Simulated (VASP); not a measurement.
# AlAs4 (Pban) in VASP: single point with PBE

Aim: the single point of AlAs4 with PBE.

Everything below comes from runs of VASP 6.6.1. Logs are shortened: lines on timing, memory, paths and dates and some standing lists are left out, and cuts for length are marked.

## 1. The cell of the first run

It takes space group Pban (No. 50, orthorhombic). The conventional cell has a = 4.317 Å, b = 9.752 Å, c = 5.590 Å, α = 90.00°, β = 90.00°, γ = 90.00°. Within 3.4 Å of Al (site symmetry 222) lie 8 As at 2.56 to 3.04 Å. Within 3.4 Å of As (site symmetry 1) lie 2 Al at 2.56 to 3.04 Å and 5 As at 2.56 to 3.18 Å.

The cell was generated, and may not be a known phase.

## 2. Single point, PBE

INCAR reads:

```
SYSTEM = AlAs4
ALGO     = Normal         ! electronic algorithm
EDIFF    = 1E-6           ! SCF threshold, eV
ENCUT    = 500            ! plane-wave cutoff, eV
GGA      = PE             ! functional
GGA_COMPAT= .FALSE.      
ISIF     = 2              ! what is computed and relaxed
ISMEAR   = 0              ! smearing method
LASPH    = .TRUE.         ! aspherical terms in the spheres
LCHARG   = .FALSE.        ! write CHGCAR
LREAL    = .FALSE.        ! projectors in reciprocal space
LWAVE    = .FALSE.        ! write WAVECAR
NBANDS   = 34             ! bands
NELM     = 120            ! most SCF steps
PREC     = Accurate       ! precision mode
SIGMA    = 0.2            ! smearing width, eV
```

KPOINTS reads:

```
k-points
0
G
  3 2 3
  0 0 0
```

POSCAR reads:

```
AlAs4
1.0
    4.3166708729      0.0000000000      0.0000000000
    0.0000000000      9.7522926770      0.0000000000
    0.0000000000      0.0000000000      5.5900647058
Al As
2 8
Direct
    0.0000000000      0.0000000000      0.0000000000
    0.5000000000      0.5000000000      0.0000000000
    0.9270872088      0.3699363131      0.2220248140
    0.0729127912      0.6300636869      0.2220248140
    0.0729127912      0.3699363131      0.7779751860
    0.9270872088      0.6300636869      0.7779751860
    0.5729127912      0.1300636869      0.7779751860
    0.4270872088      0.8699363131      0.7779751860
    0.4270872088      0.1300636869      0.2220248140
    0.5729127912      0.8699363131      0.2220248140
```

Potentials or basis: VASP PAW PBE potentials, release 64 (Al, As).

Started as:

```console
$ cat potpaw_PBE.64/Al/POTCAR potpaw_PBE.64/As/POTCAR > POTCAR
$ mpirun -np 1 vasp_std > vasp.out
```

OUTCAR:

```text
SYSTEM = AlAs4
   EDIFF = 1E-6
   ENCUT = 500
   GGA = PE
   ISIF = 2
   ISMEAR = 0
   LASPH = .TRUE.
   LREAL = .FALSE.
   NELM = 120
   PREC = Accurate

 ion  position               nearest neighbor table
   1  0.000  0.000  0.000-   7 2.56   8 2.56   9 2.56  10 2.56   7 3.04  10 3.04   8 3.04   9 3.04

   2  0.500  0.500  0.000-   3 2.56   4 2.56   5 2.56   6 2.56   4 3.04   5 3.04   3 3.04   6 3.04

   3  0.927  0.370  0.222-   2 2.56   5 2.56   4 2.61   2 3.04
   4  0.073  0.630  0.222-   2 2.56   6 2.56   3 2.61   2 3.04
   5  0.073  0.370  0.778-   2 2.56   3 2.56   6 2.61   2 3.04
   6  0.927  0.630  0.778-   2 2.56   4 2.56   5 2.61   2 3.04
   7  0.573  0.130  0.778-   1 2.56   9 2.56   8 2.61   1 3.04
   8  0.427  0.870  0.778-   1 2.56  10 2.56   7 2.61   1 3.04
   9  0.427  0.130  0.222-   1 2.56   7 2.56  10 2.61   1 3.04
  10  0.573  0.870  0.222-   1 2.56   8 2.56   9 2.61   1 3.04

  LATTYP: Found a simple orthorhombic cell.
 ALAT       =     4.3166708729
 B/A-ratio  =     1.2949944229
 C/A-ratio  =     2.2592161794

  Lattice vectors:

 A1 = (  -4.3166708729,   0.0000000000,   0.0000000000)
 A2 = (   0.0000000000,   0.0000000000,   5.5900647058)
 A3 = (   0.0000000000,   9.7522926770,   0.0000000000)

Analysis of symmetry for initial positions (statically):
=====================================================================
 Subroutine PRICEL returns:
 Original cell was already a primitive cell.

 Routine SETGRP: Setting up the symmetry group for a
 simple orthorhombic supercell.

 Subroutine GETGRP returns: Found  8 space group operations
 (whereof  4 operations were pure point group operations)
 out of a pool of  8 trial point group operations.

The static configuration has the point symmetry D_2 .
 The point group associated with its full space group is D_2h.

Analysis of symmetry for dynamics (positions and initial velocities):
=====================================================================
 Subroutine PRICEL returns:
 Original cell was already a primitive cell.

 Routine SETGRP: Setting up the symmetry group for a
 simple orthorhombic supercell.

 Subroutine GETGRP returns: Found  8 space group operations
 (whereof  4 operations were pure point group operations)
 out of a pool of  8 trial point group operations.

The dynamic configuration has the point symmetry D_2 .
 The point group associated with its full space group is D_2h.

 Subroutine INISYM returns: Found  8 space group operations
 (whereof  4 operations are pure point group operations),
 and found     1 'primitive' translations

----------------------------------------------------------------------------------------

                                     Primitive cell

  volume of cell :     235.3274

  direct lattice vectors                    reciprocal lattice vectors
     4.316670873  0.000000000  0.000000000     0.231660006  0.000000000  0.000000000
     0.000000000  9.752292677  0.000000000     0.000000000  0.102539991  0.000000000
     0.000000000  0.000000000  5.590064706     0.000000000  0.000000000  0.178888806

  length of vectors
     4.316670873  9.752292677  5.590064706     0.231660006  0.102539991  0.178888806

  position of ions in fractional coordinates (direct lattice)
     0.000000000  0.000000000  0.000000000
     0.500000000  0.500000000  0.000000000
     0.927087209  0.369936313  0.222024814
     0.072912791  0.630063687  0.222024814
     0.072912791  0.369936313  0.777975186
     0.927087209  0.630063687  0.777975186
     0.572912791  0.130063687  0.777975186
     0.427087209  0.869936313  0.777975186
     0.427087209  0.130063687  0.222024814
     0.572912791  0.869936313  0.222024814

  ion indices of the primitive-cell ions
   primitive index   ion index
                 1           1
                 2           2
                 3           3
                 4           4
                 5           5
                 6           6
                 7           7
                 8           8
                 9           9
                10          10

----------------------------------------------------------------------------------------

 KPOINTS: k-points

Automatic generation of k-mesh.
 Grid dimensions read from file:
 generate k-points for:    3    2    3

 Generating k-lattice:

  Cartesian coordinates                     Fractional coordinates (reciprocal lattice)
     0.077220002  0.000000000  0.000000000     0.333333333  0.000000000  0.000000000
     0.000000000  0.051269995  0.000000000     0.000000000  0.500000000  0.000000000
     0.000000000  0.000000000  0.059629602     0.000000000  0.000000000  0.333333333

  Length of vectors
     0.077220002  0.051269995  0.059629602

  Shift w.r.t. Gamma in fractional coordinates (k-lattice)
     0.000000000  0.000000000  0.000000000

 Subroutine IBZKPT returns following result:
 ===========================================

 Found      8 irreducible k-points:

 Following reciprocal coordinates:
            Coordinates               Weight
  0.000000  0.000000  0.000000      1.000000
  0.333333  0.000000  0.000000      2.000000
  0.000000  0.500000  0.000000      1.000000
  0.333333  0.500000  0.000000      2.000000
  0.000000  0.000000  0.333333      2.000000
  0.333333  0.000000  0.333333      4.000000
  0.000000  0.500000  0.333333      2.000000
  0.333333  0.500000  0.333333      4.000000
   k-points           NKPTS =      8   k-points in BZ     NKDIM =      8   number of bands    NBANDS=     34
   number of dos      NEDOS =    301   number of ions     NIONS =     10
   total plane-waves  NPLWV =  96768
   dimension x,y,z NGX =    32 NGY =   72 NGZ =   42
   dimension x,y,z NGXF=    64 NGYF=  144 NGZF=   84
   ions per type =               2   8
   NGX,Y,Z   is equivalent  to a cutoff of  12.32, 12.27, 12.49 a.u.
   NGXF,Y,Z  is equivalent  to a cutoff of  24.65, 24.55, 24.98 a.u.
 SYSTEM =  AlAs4
   PREC   = accura    normal or accurate (medium, high low for compatibility)
   ISTART =      0    job   : 0-new  1-cont  2-samecut
   ICHARG =      2    charge: 1-file 2-atom 10-const
   ISPIN  =      1    spin polarized calculation?
   LNONCOLLINEAR =      F non collinear calculations
   LSORBIT =      F    spin-orbit coupling
   LASPH  =      T    aspherical Exc in radial PAW
   ENCUT  =  500.0 eV  36.75 Ry    6.06 a.u.   7.87 17.78 10.19*2*pi/ulx,y,z
   NELM   =    120;   NELMIN=  2; NELMDL= -5     # of ELM steps
   EDIFF  = 0.1E-05   stopping-criterion for ELM
   LREAL  =      F    real-space projection
   EDIFFG = 0.1E-04   stopping-criterion for IOM
   NSW    =      0    number of steps for IOM
   IBRION =     -1    ionic relax: 0-MD 1-quasi-New 2-CG
   NFREE  =      0    steps in history (QN), initial steepest desc. (CG)
   ISIF   =      2    stress and relaxation
   ISYM   =      2    0-nonsym 1-usesym 2-fastsym
   POTIM  = 0.5000    time-step for ionic-motion
   TEBEG  =    0.0;   TEEND  =   0.0 temperature during run
   PSTRESS=    0.0 pullay stress
   NELECT =      46.0000    total number of electrons
   NUPDOWN=      -1.0000    fix difference up-down
   EMIN   =  10.00;   EMAX   =-10.00  energy-range for DOS
   EFERMI =   0.00;   METHOD = LEGACY
   ISMEAR =     0;   SIGMA  =   0.20  broadening in eV -4-tet -1-fermi 0-gaus
   EFERMI_NEDOS =   21; number of points for ismear=-14 and -15
   IALGO  =     38    algorithm
   IMIX   =      4    mixing-type and parameters
     AMIX     =   0.40;   BMIX     =  1.00
     AMIX_MAG =   1.60;   BMIX_MAG =  1.00
  volume/ion in A,a.u.               =      23.53       158.81
  Fermi-wavevector in a.u.,A,eV,Ry     =   0.950101  1.795431 12.281878  0.902693
  Thomas-Fermi vector in A             =   2.078447
   LORBIT       =      0    0 simple, 1 ext, 2 COOP (PROOUT), +10 PAW based schemes
   GGA     = PE    functional components
   LHFCALC =     F    Hartree Fock is set to
   AEXX    =    0.0000 exact exchange contribution
   IVDW    =     0    specifies the selected vdW correction
   LEPSILON=     F    determine dielectric tensor
   LRPA    =     F    only Hartree local field effects (RPA)
 non-spin polarized calculation
 Gauss-broadening in eV      SIGMA  =   0.20
  energy-cutoff  :      500.00
  volume of cell :      235.33
 maximum number of plane-waves:      5990
 NGX is ok and might be reduce to    32

 number of electron      45.9999995 magnetization

 Free energy of the ion-electron system (eV)
  ---------------------------------------------------
  ext. energy  EPLUGINS =         0.00000000
  ---------------------------------------------------
  free energy    TOTEN  =       -43.84599087 eV

  energy without entropy =      -43.79949506  energy(sigma->0) =      -43.82274296

 E-fermi :   4.1198     XC(G=0):  -9.2763

 val. band max:        4.0661266326   @ k =   0.0000   0.0000   0.0000
 cond. band min:       4.2554394199   @ k =   0.0000   0.0000   0.0000
 fundamental gap:      0.1893127872
 Fermi energy:         4.1197540474

 k-point     1 :       0.0000    0.0000    0.0000
  band No.  band energies     occupation
      1      -9.7392      2.00000
      2      -8.9600      2.00000
      3      -7.7253      2.00000
      4      -6.3728      2.00000
      5      -5.9152      2.00000
      6      -5.6340      2.00000
[... 26 lines left out ...]
     33       8.0447      0.00000
     34       8.2260      0.00000

 k-point     2 :       0.3333    0.0000    0.0000
  band No.  band energies     occupation
      1      -9.2972      2.00000
      2      -8.8373      2.00000
      3      -7.2112      2.00000
      4      -6.2427      2.00000
      5      -6.0287      2.00000
      6      -5.6168      2.00000
[... 26 lines left out ...]
     33       8.6452      0.00000
     34       9.1009      0.00000
[... 183 lines left out ...]
     33       7.7459      0.00000
     34       7.7459      0.00000

 k-point     8 :       0.3333    0.5000    0.3333
  band No.  band energies     occupation
      1      -8.8781      2.00000
      2      -8.8763      2.00000
      3      -6.5649      2.00000
      4      -6.5550      2.00000
      5      -6.4856      2.00000
      6      -6.4800      2.00000
[... 26 lines left out ...]
     33       8.1033      0.00000
     34       8.1162      0.00000

------------------------ aborting loop because EDIFF is reached ----------------------------------------

  FORCE on cell =-STRESS in cart. coord.  units (eV):
  Direction    XX          YY          ZZ          XY          YZ          ZX
  --------------------------------------------------------------------------------------
  -------------------------------------------------------------------------------------
  Total       -0.6505810      1.1721843      0.9393624      0.0000000      0.0000000      0.0000000
  in kB       -4.4293448      7.9805714      6.3954524      0.0000000      0.0000000      0.0000000
  external PRESSURE =       3.3155596 kB  Pullay stress =       0.0000000 kB

 VOLUME and BASIS-vectors are now :
 -----------------------------------------------------------------------------
  energy-cutoff  :      500.00
  volume of cell :      235.33
      direct lattice vectors                 reciprocal lattice vectors
     4.316670873  0.000000000  0.000000000     0.231660006  0.000000000  0.000000000
     0.000000000  9.752292677  0.000000000     0.000000000  0.102539991  0.000000000
     0.000000000  0.000000000  5.590064706     0.000000000  0.000000000  0.178888806

 POSITION                                       TOTAL-FORCE (eV/Angst)
 -----------------------------------------------------------------------------------
      0.00000      0.00000      0.00000         0.000000     -0.000000      0.000000
      2.15834      4.87615      0.00000         0.000000     -0.000000      0.000000
      4.00193      3.60773      1.24113         0.007790     -0.067160      0.068311
      0.31474      6.14457      1.24113        -0.007790      0.067160      0.068311
      0.31474      3.60773      4.34893        -0.007790     -0.067160     -0.068311
      4.00193      6.14457      4.34893         0.007790      0.067160     -0.068311
      2.47308      1.26842      4.34893        -0.007790      0.067160     -0.068311
      1.84359      8.48387      4.34893         0.007790     -0.067160     -0.068311
      1.84359      1.26842      1.24113         0.007790      0.067160      0.068311
      2.47308      8.48387      1.24113        -0.007790     -0.067160      0.068311
 -----------------------------------------------------------------------------------
    total drift:                                0.000000      0.000000      0.000000

  FREE ENERGIE OF THE ION-ELECTRON SYSTEM (eV)
  ---------------------------------------------------
  free  energy   TOTEN  =       -43.8459908708 eV

  energy  without entropy=      -43.7994950567  energy(sigma->0) =      -43.82274296
```

Wall time 1.9 min (1 thread of Intel Xeon 8481C, shared host); peak memory 0.31 GiB.

What came out:

```
Free energy            : -43.8460 eV
Pressure               : 0.3 GPa
Largest force          : 0.096 eV/Å
Band gap on the k mesh : zero (bands 23 and 24 overlap by 1.45 eV)
```

Forces on the atoms (eV/Å):
```
Al   0.000  0.000  0.000
Al   0.000  0.000  0.000
As   0.008 -0.067  0.068
As  -0.008  0.067  0.068
As  -0.008 -0.067 -0.068
As   0.008  0.067 -0.068
As  -0.008  0.067 -0.068
As   0.008 -0.067 -0.068
As   0.008  0.067  0.068
As  -0.008 -0.067  0.068
```

Stress tensor (GPa, compression positive):
```
-0.44  0.00  0.00
 0.00  0.80  0.00
 0.00  0.00  0.64
```

Levels at points of the mesh, in eV from the Fermi level:
```tsv
k point	band 21	band 22	band 23	band 24	band 25	band 26
(0.00, 0.00, 0.00)	-1.10	-0.40	-0.05	0.14	0.64	1.42
(0.00, 0.50, 0.00)	-0.79	-0.79	-0.69	-0.69	1.69	1.69
```

Caveat: the k points lie up to 0.49 Å⁻¹ apart, too coarse for converged energies and pressures of a metal; this functional lacks dispersion, which binds layers or chains, so the pressure and a relaxed spacing across them are unreliable.

The gap in the log of VASP goes by the Fermi energy; the results here count the filled bands.